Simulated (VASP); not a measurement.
# Y (P6_3/mmc) in VASP: further runs

Y is run at these levels: revPBE, PBE; tasks: single point.

Program: VASP 6.6.1. These are calculated values, not measurements. Logs are shortened: lines on timing, memory, paths and dates and some standing lists are left out, and cuts for length are marked.

## 1. The cell of the first run

Symmetry: P6_3/mmc, No. 194, hexagonal system. The conventional cell has a = 3.651 Å, b = 3.651 Å, c = 5.747 Å, α = 90.00°, β = 90.00°, γ = 120.00°. Y (site symmetry -6m2) has 12 Y at 3.56 to 3.65 Å within 4.7 Å.

## 2. Single point, revPBE

Input file INCAR:

```
PREC     = Accurate       # precision mode
ENCUT    = 500            # plane-wave cutoff, eV
EDIFF    = 1E-6           # SCF threshold, eV
ISMEAR   = 0              # smearing method
SIGMA    = 0.1            # smearing width, eV
LREAL    = False          # projectors in reciprocal space
LASPH    = True           # aspherical terms in the spheres
NELM     = 120            # most SCF steps
ALGO     = Normal         # electronic algorithm
ISIF     = 2              # what is computed and relaxed
LWAVE    = False          # write WAVECAR
LCHARG   = True           # write CHGCAR
GGA      = RE             # functional
LELF     = True           # ELF
LVHAR    = True         
NBANDS   = 18             # bands
ISYM     = 0            
GGA_COMPAT= False
```

Input file KPOINTS:

```
Automatic mesh
0
Gamma
  2 6 4
```

Input file POSCAR:

```
Y
1.0
    3.6514992371      0.0000000000      0.0000000000
   -1.8257496185      3.1622911012      0.0000000000
    0.0000000000      0.0000000000      5.7474000000
Y
2
Direct
    0.3333333333      0.6666666667      0.2500000000
    0.6666666667      0.3333333333      0.7500000000
```

Potentials or basis: VASP PAW PBE potentials, release 64 (Y_sv).

Launch:

```sh
cat potpaw_PBE.64/Y_sv/POTCAR > POTCAR
mpirun -np 1 vasp_std > vasp.out
```

OUTCAR:

```text
PREC = Accurate
   ENCUT = 500
   EDIFF = 1E-6
   ISMEAR = 0
   LREAL = False
   LASPH = True
   NELM = 120
   ISIF = 2
   GGA = RE
   ISYM = 0

 ion  position               nearest neighbor table
   1  0.333  0.667  0.250-   2 3.56   2 3.56   2 3.56   2 3.56   2 3.56   2 3.56
   2  0.667  0.333  0.750-   1 3.56   1 3.56   1 3.56   1 3.56   1 3.56   1 3.56

IMPORTANT INFORMATION: All symmetrisations will be switched off!
NOSYMM: (Re-)initialisation of all symmetry stuff for point group C_1.

----------------------------------------------------------------------------------------

                                     Primitive cell

  volume of cell :      66.3658

  direct lattice vectors                    reciprocal lattice vectors
     3.651499237  0.000000000  0.000000000     0.273860115  0.158113211  0.000000000
    -1.825749618  3.162291101  0.000000000     0.000000000  0.316226422  0.000000000
     0.000000000  0.000000000  5.747400000     0.000000000  0.000000000  0.173991718

  length of vectors
     3.651499237  3.651499237  5.747400000     0.316226422  0.316226422  0.173991718

  position of ions in fractional coordinates (direct lattice)
     0.333333333  0.666666667  0.250000000
     0.666666667  0.333333333  0.750000000

  ion indices of the primitive-cell ions
   primitive index   ion index
                 1           1
                 2           2

----------------------------------------------------------------------------------------

 KPOINTS: Automatic mesh

Automatic generation of k-mesh.
 Grid dimensions read from file:
 generate k-points for:    2    6    4

 Generating k-lattice:

  Cartesian coordinates                     Fractional coordinates (reciprocal lattice)
     0.136930057  0.079056605  0.000000000     0.500000000  0.000000000  0.000000000
     0.000000000  0.052704404  0.000000000     0.000000000  0.166666667  0.000000000
     0.000000000  0.000000000  0.043497929     0.000000000  0.000000000  0.250000000

  Length of vectors
     0.158113211  0.052704404  0.043497929

  Shift w.r.t. Gamma in fractional coordinates (k-lattice)
     0.000000000  0.000000000  0.000000000

 -----------------------------------------------------------------------------
|                                                                             |
|           W    W    AA    RRRRR   N    N  II  N    N   GGGG   !!!           |
|           W    W   A  A   R    R  NN   N  II  NN   N  G    G  !!!           |
|           W    W  A    A  R    R  N N  N  II  N N  N  G       !!!           |
|           W WW W  AAAAAA  RRRRR   N  N N  II  N  N N  G  GGG   !            |
|           WW  WW  A    A  R   R   N   NN  II  N   NN  G    G                |
|           W    W  A    A  R    R  N    N  II  N    N   GGGG   !!!           |
|                                                                             |
|     Your reciprocal lattice and k-lattice belong to different lattice       |
|     classes:                                                                |
|                                                                             |
|        The reciprocal lattice is hexagonal,                                 |
|        whereas your k-lattice is base centered orthorhombic.                |
|                                                                             |
|     Results are often still useful ...                                      |
|                                                                             |
 -----------------------------------------------------------------------------

 WARNING: IBZKPT: internal override: KBLOWUP is changed to .FALSE.
      ... skipping the blow-up phase ...

 Subroutine IBZKPT returns following result:
 ===========================================

 Found     28 irreducible k-points:

 Following reciprocal coordinates:
            Coordinates               Weight
  0.000000  0.000000  0.000000      1.000000
  0.500000  0.000000  0.000000      1.000000
  0.000000  0.166667  0.000000      2.000000
  0.500000  0.166667  0.000000      2.000000
  0.000000  0.333333  0.000000      2.000000
  0.500000  0.333333  0.000000      2.000000
[... 16 lines left out ...]
  0.000000  0.166667  0.500000      2.000000
  0.500000  0.166667  0.500000      2.000000
 [... further k-points ...]
   k-points           NKPTS =     28   k-points in BZ     NKDIM =     28   number of bands    NBANDS=     18
   number of dos      NEDOS =    301   number of ions     NIONS =      2
   total plane-waves  NPLWV =  32928
   dimension x,y,z NGX =    28 NGY =   28 NGZ =   42
   dimension x,y,z NGXF=    56 NGYF=   56 NGZF=   84
   ions per type =               2
   NGX,Y,Z   is equivalent  to a cutoff of  12.75, 12.75, 12.15 a.u.
   NGXF,Y,Z  is equivalent  to a cutoff of  25.50, 25.50, 24.30 a.u.
 SYSTEM =  unknown system
   PREC   = accura    normal or accurate (medium, high low for compatibility)
   ISTART =      0    job   : 0-new  1-cont  2-samecut
   ICHARG =      2    charge: 1-file 2-atom 10-const
   ISPIN  =      1    spin polarized calculation?
   LNONCOLLINEAR =      F non collinear calculations
   LSORBIT =      F    spin-orbit coupling
   LASPH  =      T    aspherical Exc in radial PAW
   ENCUT  =  500.0 eV  36.75 Ry    6.06 a.u.   6.66  6.66 10.48*2*pi/ulx,y,z
   NELM   =    120;   NELMIN=  2; NELMDL= -5     # of ELM steps
   EDIFF  = 0.1E-05   stopping-criterion for ELM
   LREAL  =      F    real-space projection
   EDIFFG = 0.1E-04   stopping-criterion for IOM
   NSW    =      0    number of steps for IOM
   IBRION =     -1    ionic relax: 0-MD 1-quasi-New 2-CG
   NFREE  =      0    steps in history (QN), initial steepest desc. (CG)
   ISIF   =      2    stress and relaxation
   ISYM   =      0    0-nonsym 1-usesym 2-fastsym
   POTIM  = 0.5000    time-step for ionic-motion
   TEBEG  =    0.0;   TEEND  =   0.0 temperature during run
   PSTRESS=    0.0 pullay stress
   NELECT =      22.0000    total number of electrons
   NUPDOWN=      -1.0000    fix difference up-down
   EMIN   =  10.00;   EMAX   =-10.00  energy-range for DOS
   EFERMI =   0.00;   METHOD = LEGACY
   ISMEAR =     0;   SIGMA  =   0.10  broadening in eV -4-tet -1-fermi 0-gaus
   EFERMI_NEDOS =   21; number of points for ismear=-14 and -15
   IALGO  =     38    algorithm
   IMIX   =      4    mixing-type and parameters
     AMIX     =   0.40;   BMIX     =  1.00
     AMIX_MAG =   1.60;   BMIX_MAG =  1.00
  volume/ion in A,a.u.               =      33.18       223.93
  Fermi-wavevector in a.u.,A,eV,Ry     =   1.133011  2.141081 17.465997  1.283715
  Thomas-Fermi vector in A             =   2.269713
   LORBIT       =      0    0 simple, 1 ext, 2 COOP (PROOUT), +10 PAW based schemes
   GGA     = RE    functional components
   LHFCALC =     F    Hartree Fock is set to
   AEXX    =    0.0000 exact exchange contribution
   IVDW    =     0    specifies the selected vdW correction
   LEPSILON=     F    determine dielectric tensor
   LRPA    =     F    only Hartree local field effects (RPA)
 non-spin polarized calculation
 Gauss-broadening in eV      SIGMA  =   0.10
  energy-cutoff  :      500.00
  volume of cell :       66.37
 maximum number of plane-waves:      1701
 NGX is ok and might be reduce to    28

 number of electron      22.0000000 magnetization

 Free energy of the ion-electron system (eV)
  ---------------------------------------------------
  ext. energy  EPLUGINS =         0.00000000
  ---------------------------------------------------
  free energy    TOTEN  =       -12.68149146 eV

  energy without entropy =      -12.66118662  energy(sigma->0) =      -12.67133904

 E-fermi :   3.0609     XC(G=0):  -9.3177

 val. band max:        3.0308425450   @ k =   0.5000   0.1667   0.2500
 cond. band min:       3.0944467552   @ k =   0.5000   0.0000   0.5000
 fundamental gap:      0.0636042103
 Fermi energy:         3.0609060041

 k-point     1 :       0.0000    0.0000    0.0000
  band No.  band energies     occupation
      1     -39.7142      2.00000
      2     -39.6453      2.00000
      3     -19.9884      2.00000
      4     -19.5386      2.00000
      5     -19.4758      2.00000
      6     -19.4542      2.00000
[... 10 lines left out ...]
     17       5.8016      0.00000
     18       5.8355      0.00000

 k-point     2 :       0.5000    0.0000    0.0000
  band No.  band energies     occupation
      1     -39.6576      2.00000
      2     -39.6350      2.00000
      3     -19.8560      2.00000
      4     -19.7628      2.00000
      5     -19.7489      2.00000
      6     -19.6287      2.00000
[... 10 lines left out ...]
     17       8.3689      0.00000
     18       8.4429      0.00000

 k-point     3 :       0.0000    0.1667    0.0000
  band No.  band energies     occupation
      1     -39.7017      2.00000
      2     -39.6410      2.00000
      3     -19.9427      2.00000
      4     -19.6285      2.00000
      5     -19.5472      2.00000
      6     -19.5058      2.00000
[... 10 lines left out ...]
     17       5.6946      0.00000
     18       5.8796      0.00000

 k-point     4 :       0.5000    0.1667    0.0000
  band No.  band energies     occupation
      1     -39.6577      2.00000
      2     -39.6349      2.00000
      3     -19.8067      2.00000
      4     -19.7504      2.00000
      5     -19.7157      2.00000
      6     -19.6725      2.00000
[... 375 lines left out ...]
      4     -19.9092      2.00000
      5     -19.5732      2.00000
      6     -19.5731      2.00000
[... 10 lines left out ...]
     17       8.1855      0.00000
     18       8.2278      0.00000

 k-point    23 :       0.0000    0.1667    0.5000
  band No.  band energies     occupation
      1     -39.6715      2.00000
      2     -39.6714      2.00000
      3     -19.7444      2.00000
      4     -19.7444      2.00000
      5     -19.5413      2.00000
      6     -19.5413      2.00000
[... 10 lines left out ...]
     17       7.2405      0.00000
     18       7.2411      0.00000

 k-point    24 :       0.5000    0.1667    0.5000
  band No.  band energies     occupation
      1     -39.6463      2.00000
      2     -39.6462      2.00000
      3     -19.8665      2.00000
      4     -19.8664      2.00000
      5     -19.6425      2.00000
      6     -19.6425      2.00000
[... 10 lines left out ...]
     17       7.8059      0.00000
     18       7.8059      0.00000

 [... further k-points ...]

------------------------ aborting loop because EDIFF is reached ----------------------------------------

  FORCE on cell =-STRESS in cart. coord.  units (eV):
  Direction    XX          YY          ZZ          XY          YZ          ZX
  --------------------------------------------------------------------------------------
  -------------------------------------------------------------------------------------
  Total       -1.3197799      0.0523626     -0.2280135      0.0000509      0.0000064      0.0000198
  in kB      -31.8616031      1.2641176     -5.5046112      0.0012291      0.0001537      0.0004781
  external PRESSURE =     -12.0340322 kB  Pullay stress =       0.0000000 kB

 VOLUME and BASIS-vectors are now :
 -----------------------------------------------------------------------------
  energy-cutoff  :      500.00
  volume of cell :       66.37
      direct lattice vectors                 reciprocal lattice vectors
     3.651499237  0.000000000  0.000000000     0.273860115  0.158113211  0.000000000
    -1.825749618  3.162291101  0.000000000     0.000000000  0.316226422  0.000000000
     0.000000000  0.000000000  5.747400000     0.000000000  0.000000000  0.173991718

 POSITION                                       TOTAL-FORCE (eV/Angst)
 -----------------------------------------------------------------------------------
     -0.00000      2.10819      1.43685        -0.000021     -0.043359      0.000006
      1.82575      1.05410      4.31055         0.000021      0.043359     -0.000006
 -----------------------------------------------------------------------------------
    total drift:                                0.000028      0.000024     -0.000019

  FREE ENERGIE OF THE ION-ELECTRON SYSTEM (eV)
  ---------------------------------------------------
  free  energy   TOTEN  =       -12.6814914640 eV

  energy  without entropy=      -12.6611866219  energy(sigma->0) =      -12.67133904
```

Run time: 44 s. Hardware: 1 thread of Intel Xeon (Emerald Rapids), shared host; peak memory 0.19 GiB.

Results:

| Quantity | Value |
| --- | --- |
| Free energy | -12.6815 eV |
| Pressure | -1.2 GPa |
| Largest force | 0.043 eV/Å |
| Band gap on the k mesh | zero (bands 11 and 12 overlap by 1.16 eV) |

Forces in eV/Å, atoms in the order of the input:
```
Y    0.000 -0.043  0.000
Y    0.000  0.043  0.000
```

Stress tensor (GPa, compression positive):
```
-3.19  0.00  0.00
 0.00  0.13  0.00
 0.00  0.00 -0.55
```

Caveat: the k points lie up to 0.88 Å⁻¹ apart, too coarse for converged energies and pressures of a metal; the PAW data sets were made with another functional, which shifts forces and pressure a little.

(Continued in part 2 of 2.)

The gap in the log of VASP goes by the Fermi energy; the results here count the filled bands.